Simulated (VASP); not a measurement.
Write the native input for VASP 6.6.1 that does the following.

```
Task                   : single point
Functional             : BLYP
Dispersion             : D3(BJ)
Potentials or basis    : VASP PAW PBE potentials, release 64 (Nb_sv, C)
Cutoff                 : 600 eV
k mesh                 : 10 × 10 × 10
Occupations            : fermi-dirac, width 0.01 eV
Spin                   : no spin polarisation
Dipole correction      : no
Further INCAR settings : ALGO = Normal; EDIFF = 1e-06; NBANDS = 16
```

The structure of NbC (Niobocarbide) lies in POSCAR:

```
NbC
1.0
    0.0000000000      2.2345500000      2.2345500000
    2.2345500000      0.0000000000      2.2345500000
    2.2345500000      2.2345500000      0.0000000000
Nb C
1 1
Direct
    0.0000000000      0.0000000000      0.0000000000
    0.5000000000      0.5000000000      0.5000000000
```

These files were run (other wordings do the same):

INCAR

```
PREC = Accurate
ENCUT = 600
EDIFF = 1E-6
ISMEAR = -1
SIGMA = 0.01
LREAL = False
LASPH = True
NELM = 120
ALGO = Normal
ISIF = 2
LWAVE = False
LCHARG = True
GGA = B5
ALDAX = 1.0
AGGAX = 1.0
AGGAC = 1.0
ALDAC = 0.0
IVDW = 12
VDW_S6 = 1.0
VDW_S8 = 2.6996
VDW_A1 = 0.4298
VDW_A2 = 4.2359
LELF = True
LVHAR = True
NBANDS = 16
GGA_COMPAT = False
```

KPOINTS

```
Automatic mesh
0
Gamma
  10 10 10
```

Potentials or basis: VASP PAW PBE potentials, release 64 (Nb_sv, C).

Command:

```bash
$ cat potpaw_PBE.64/Nb_sv/POTCAR potpaw_PBE.64/C/POTCAR > POTCAR
$ mpirun -np 1 vasp_std > vasp.out
```

It gave:

The pressure is -2.9 GPa and the dispersion energy per atom is -1.120 eV.

Caveat: the PAW data sets were made with another functional, which shifts forces and pressure a little; pairwise dispersion overbinds metals, which lowers pressure and volume.

It took 19 s on 1 thread of Intel(R) Xeon(R) 6975P-C (Granite Rapids) (shared host), peak memory 0.18 GiB.
